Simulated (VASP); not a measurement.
# CdS (P1) in VASP: single point with PBEsol

Aim: the single point of CdS with PBEsol.

Everything below comes from runs of VASP 6.6.1. Logs are shortened: lines on timing, memory, paths and dates and some standing lists are left out, and cuts for length are marked.

**1. The cell of the first run**

The typed cell holds 2 atoms: a = 3.853 Å, b = 3.941 Å, c = 3.828 Å, α = 57.49°, β = 59.05°, γ = 59.04°.

**2. Single point, PBEsol (atoms moved at random and the cell strained at random)**

The input, INCAR:

```
PREC     = Accurate       # precision mode
ENCUT    = 520            # plane-wave cutoff, eV
EDIFF    = 1E-6           # SCF threshold, eV
ISMEAR   = 0              # smearing method
SIGMA    = 0.05           # smearing width, eV
LREAL    = False          # projectors in reciprocal space
LASPH    = True           # aspherical terms in the spheres
NELM     = 60             # most SCF steps
ALGO     = Normal         # electronic algorithm
ISIF     = 2              # what is computed and relaxed
LWAVE    = False          # write WAVECAR
LCHARG   = False          # write CHGCAR
GGA      = PS             # functional
NBANDS   = 16             # bands
```

The input, KPOINTS:

```
regular mesh
0
Gamma
  12 12 12
```

The input, POSCAR:

```
CdS
1.0
    0.0501365732      2.7033827512      2.7447640085
    2.8138153680      0.0359023018      2.7589982800
    2.7538221812      2.6576238359      0.0958954885
Cd S
1 1
Direct
    0.0137728440      0.0198166236     -0.0260855921
    0.4862271560      0.4801833764      0.5260855921
```

Potentials or basis: VASP PAW PBE potentials, release 64 (Cd, S).

The run is started by

```
> cat potpaw_PBE.64/Cd/POTCAR potpaw_PBE.64/S/POTCAR > POTCAR
> mpirun -np 1 vasp_std > vasp.out
```

OUTCAR:

```text
PREC = Accurate
   ENCUT = 520
   EDIFF = 1E-6
   ISMEAR = 0
   LREAL = False
   LASPH = True
   NELM = 60
   ISIF = 2
   GGA = PS

 ion  position               nearest neighbor table
   1  0.014  0.020  0.974-   2 2.53   2 2.61   2 2.73   2 2.74   2 2.79   2 2.88
   2  0.486  0.480  0.526-   1 2.53   1 2.61   1 2.73   1 2.74   1 2.79   1 2.88

  LATTYP: Found a triclinic cell.
 ALAT       =     3.7375311989
 B/A-ratio  =     1.4473737275
 C/A-ratio  =     1.0276939702
 COS(alpha) =     0.0078692227
 COS(beta)  =     0.5013304517
 COS(gamma) =     0.7020388893

  Lattice vectors:

 A1 = (  -0.0599931868,   2.6217215341,  -2.6631027915)
 A2 = (  -0.1101297600,  -0.0816612171,  -5.4078668000)
 A3 = (  -2.7636787948,   2.6674804494,  -0.0142342715)

Analysis of symmetry for initial positions (statically):
=====================================================================
 Subroutine PRICEL returns:
 Original cell was already a primitive cell.

 Routine SETGRP: Setting up the symmetry group for a
 triclinic supercell.

 Subroutine GETGRP returns: Found  1 space group operations
 (whereof  1 operations were pure point group operations)
 out of a pool of  2 trial point group operations.

The static configuration has the point symmetry C_1 .

Analysis of symmetry for dynamics (positions and initial velocities):
=====================================================================
 Subroutine PRICEL returns:
 Original cell was already a primitive cell.

 Routine SETGRP: Setting up the symmetry group for a
 triclinic supercell.

 Subroutine GETGRP returns: Found  1 space group operations
 (whereof  1 operations were pure point group operations)
 out of a pool of  2 trial point group operations.

The dynamic configuration has the point symmetry C_1 .

 Subroutine INISYM returns: Found  1 space group operations
 (whereof  1 operations are pure point group operations),
 and found     1 'primitive' translations

----------------------------------------------------------------------------------------

                                     Primitive cell

  volume of cell :      39.6970

  direct lattice vectors                    reciprocal lattice vectors
     0.050136573  2.703382751  2.744764008    -0.184622043  0.184597400  0.185888072
     2.813815368  0.035902302  2.758998280     0.177225291 -0.190286138  0.184180058
[... 84 lines left out ...]
   NELM   =     60;   NELMIN=  2; NELMDL= -5     # of ELM steps
   EDIFF  = 0.1E-05   stopping-criterion for ELM
   LREAL  =      F    real-space projection
   EDIFFG = 0.1E-04   stopping-criterion for IOM
   NSW    =      0    number of steps for IOM
   IBRION =     -1    ionic relax: 0-MD 1-quasi-New 2-CG
   NFREE  =      0    steps in history (QN), initial steepest desc. (CG)
   ISIF   =      2    stress and relaxation
   ISYM   =      2    0-nonsym 1-usesym 2-fastsym
   POTIM  = 0.5000    time-step for ionic-motion
   TEBEG  =    0.0;   TEEND  =   0.0 temperature during run
   PSTRESS=    0.0 pullay stress
   NELECT =      18.0000    total number of electrons
   NUPDOWN=      -1.0000    fix difference up-down
   EMIN   =  10.00;   EMAX   =-10.00  energy-range for DOS
   EFERMI =   0.00;   METHOD = LEGACY
   ISMEAR =     0;   SIGMA  =   0.05  broadening in eV -4-tet -1-fermi 0-gaus
   EFERMI_NEDOS =   21; number of points for ismear=-14 and -15
   IALGO  =     38    algorithm
   IMIX   =      4    mixing-type and parameters
     AMIX     =   0.40;   BMIX     =  1.00
     AMIX_MAG =   1.60;   BMIX_MAG =  1.00
  volume/ion in A,a.u.               =      19.85       133.94
  Fermi-wavevector in a.u.,A,eV,Ry     =   1.257708  2.376724 21.522099  1.581830
  Thomas-Fermi vector in A             =   2.391354
   LORBIT       =      0    0 simple, 1 ext, 2 COOP (PROOUT), +10 PAW based schemes
   GGA     = PS    functional components
   LHFCALC =     F    Hartree Fock is set to
   AEXX    =    0.0000 exact exchange contribution
   IVDW    =     0    specifies the selected vdW correction
   LEPSILON=     F    determine dielectric tensor
   LRPA    =     F    only Hartree local field effects (RPA)
 non-spin polarized calculation
 Gauss-broadening in eV      SIGMA  =   0.05
  energy-cutoff  :      520.00
  volume of cell :       39.70
 maximum number of plane-waves:      1086
 NGX is ok and might be reduce to    30

 number of electron      18.0000001 magnetization

 Free energy of the ion-electron system (eV)
  ---------------------------------------------------
  ext. energy  EPLUGINS =         0.00000000
  ---------------------------------------------------
  free energy    TOTEN  =        -6.59176268 eV

  energy without entropy =       -6.59169098  energy(sigma->0) =       -6.59172683

 E-fermi :   3.2355     XC(G=0): -10.7479

 val. band max:        3.2064149757   @ k =   0.5000   0.0000   0.5000
 cond. band min:       3.3229346522   @ k =   0.5000   0.5000  -0.0000
 fundamental gap:      0.1165196765
 Fermi energy:         3.2355080170

 k-point     1 :       0.0000    0.0000    0.0000
  band No.  band energies     occupation
      1      -9.9552      2.00000
      2      -4.6383      2.00000
      3      -4.6239      2.00000
      4      -4.5743      2.00000
      5      -4.5526      2.00000
      6      -4.5410      2.00000
[... 433 lines left out ...]
      3      -4.6714      2.00000
      4      -4.6148      2.00000
      5      -4.4442      2.00000
      6      -4.3820      2.00000
[... 8 lines left out ...]
     15      15.9285      0.00000
     16      16.3327      0.00000

 [... further k-points ...]

------------------------ aborting loop because EDIFF is reached ----------------------------------------

  FORCE on cell =-STRESS in cart. coord.  units (eV):
  Direction    XX          YY          ZZ          XY          YZ          ZX
  --------------------------------------------------------------------------------------
  -------------------------------------------------------------------------------------
  Total       -0.4537545      0.3518487      0.8257749      0.0084653     -0.1855388     -0.2851552
  in kB      -18.3136172     14.2006790     33.3284271      0.3416600     -7.4883793    -11.5089170
  external PRESSURE =       9.7384963 kB  Pullay stress =       0.0000000 kB

 VOLUME and BASIS-vectors are now :
 -----------------------------------------------------------------------------
  energy-cutoff  :      520.00
  volume of cell :       39.70
      direct lattice vectors                 reciprocal lattice vectors
     0.050136573  2.703382751  2.744764008    -0.184622043  0.184597400  0.185888072
     2.813815368  0.035902302  2.758998280     0.177225291 -0.190286138  0.184180058
     2.753822181  2.657623836  0.095895489     0.185406695  0.191070789 -0.191576810

 POSITION                                       TOTAL-FORCE (eV/Angst)
 -----------------------------------------------------------------------------------
      2.73844      2.62624      0.18587         0.000698      0.145067     -0.420354
      2.82427      2.72984      2.70985        -0.000698     -0.145067      0.420354
 -----------------------------------------------------------------------------------
    total drift:                               -0.000087     -0.000299      0.000087

  FREE ENERGIE OF THE ION-ELECTRON SYSTEM (eV)
  ---------------------------------------------------
  free  energy   TOTEN  =        -6.5917626761 eV

  energy  without entropy=       -6.5916909803  energy(sigma->0) =       -6.59172683
```

Run time: 3.5 min. Hardware: 1 thread of Intel Xeon 6975P-C (Granite Rapids), shared host; peak memory 0.6 GiB.

What came out:

```yaml
Free_energy: -6.5918 eV
Pressure: 1.0 GPa
Largest_force: 0.445 eV/Å
Band_gap_on_the_k_mesh: 0.01 eV (least direct gap 1.44 eV)
```

Forces on the atoms (eV/Å):
```
Cd   0.001  0.145 -0.420
S   -0.001 -0.145  0.420
```

Caveat: the cell differs from its parent crystal (atoms moved at random and the cell strained at random); the stress differs along the axes, from -2 to 3 GPa; the smearing spreads over this small gap; semilocal functionals underestimate gaps, and a narrow one can read as zero; the PAW data sets were made with another functional, which shifts forces and pressure a little. A k mesh can miss the band edges.

The gap in the log of VASP goes by the Fermi energy; the results here count the filled bands.